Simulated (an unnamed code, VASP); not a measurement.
# Two plane-wave programs on GaN

Contents of INCAR:

```
ALGO = Normal
EDIFF = 1E-6
ENCUT = 520
GGA = PE
ISIF = 2
ISMEAR = -1
LASPH = T
LCHARG = F
LREAL = F
LWAVE = F
NBANDS = 46
NELM = 80
PREC = Accurate
SIGMA = 0.02
```

Contents of KPOINTS:

```
k-points
0
Gamma
  8 6 1
```

File POSCAR:

```
GaN
1.0
    3.2162655405      0.0000000000      0.0000000000
    0.0000000000      4.5484863476      0.0000000000
    0.0000000000      0.0000000000     20.8244000000
Ga N
4 4
Direct
    0.0000000000      0.8388526372      0.3947853182
    0.5000000000      0.3829061757      0.4578318904
    0.0000000000      0.8829060040      0.5421681881
    0.5000000000      0.3388527936      0.6052146853
    0.5000000000      0.6389935103      0.3826538084
    0.0000000000      0.1392475005      0.4609881059
    0.5000000000      0.6392475587      0.5390118585
    0.0000000000      0.1389938199      0.6173461441
```

Input for the unnamed code:

```yaml
crystal:
  lattice:
    - [3.2162655405, 0.0, 0.0]
    - [0.0, 4.5484863476, 0.0]
    - [0.0, 0.0, 20.8244]
  atoms:
    - { symbol: Ga, position: [0.0, 0.8388526372, 0.3947853182] }
    - { symbol: "N", position: [0.5, 0.6389935103, 0.3826538084] }
    - { symbol: Ga, position: [0.5, 0.3829061757, 0.4578318904] }
    - { symbol: "N", position: [0.0, 0.1392475005, 0.4609881059] }
    - { symbol: Ga, position: [0.0, 0.882906004, 0.5421681881] }
    - { symbol: "N", position: [0.5, 0.6392475587, 0.5390118585] }
    - { symbol: Ga, position: [0.5, 0.3388527936, 0.6052146853] }
    - { symbol: "N", position: [0.0, 0.1389938199, 0.6173461441] }
kpoints:
  mp_grid: { grid: [8, 6, 1] }
scf:
  occupations: { method: fermi_dirac, width: 0.02 }
hamiltonian:
  xc: pbe
  pseudopotentials: { kind: paw }
output:
  forces: true
  stress: true
  eigenvalues: true
  core_levels:
    shells: { Ga: ["2p"] }
    counted_from: conduction_bottom
    add_spin: false
```

Alike in both runs: task single point; functional PBE; k mesh 8 × 6 × 1; occupations fermi-dirac, width 0.02 eV; no spin polarisation.

```csv
,VASP,unnamed code
version,VASP 6.6.1,unnamed code
potentials or method,"VASP PAW PBE potentials, release 64 (Ga_d, N)","PAW with the unnamed code's default frozen-core files, scalar-relativistic"
plane-wave cutoff (eV),520,420
valence electrons in the cell,72,72
```

The unnamed code gave:

- gap on the k mesh at the Fermi level (eV): 1.53
- rms of the force components (eV/Å): 0.001

Q: What did VASP give for the same quantities?

A: gap on the k mesh at the Fermi level (eV): 1.53; rms of the force components (eV/Å): 0.010.

The functional is the same, so the differences come from potentials, cutoffs and numerics. The unnamed code's warnings: structure snapped to symmetry.

How long it took:

- unnamed code: 42 s of wall time on 3 threads of an Arm Neoverse V1, started by `dft run input.yaml --threads 3 --pin off --max-ram 8192MiB --backend cpu --events-out ev --progress --plain --runs-dir out`.

Each time is that of a single run on a host shared with other jobs, which can slow it. A time includes anything else that the run computed. The unnamed code was a development build. These times show the scale of the cost.
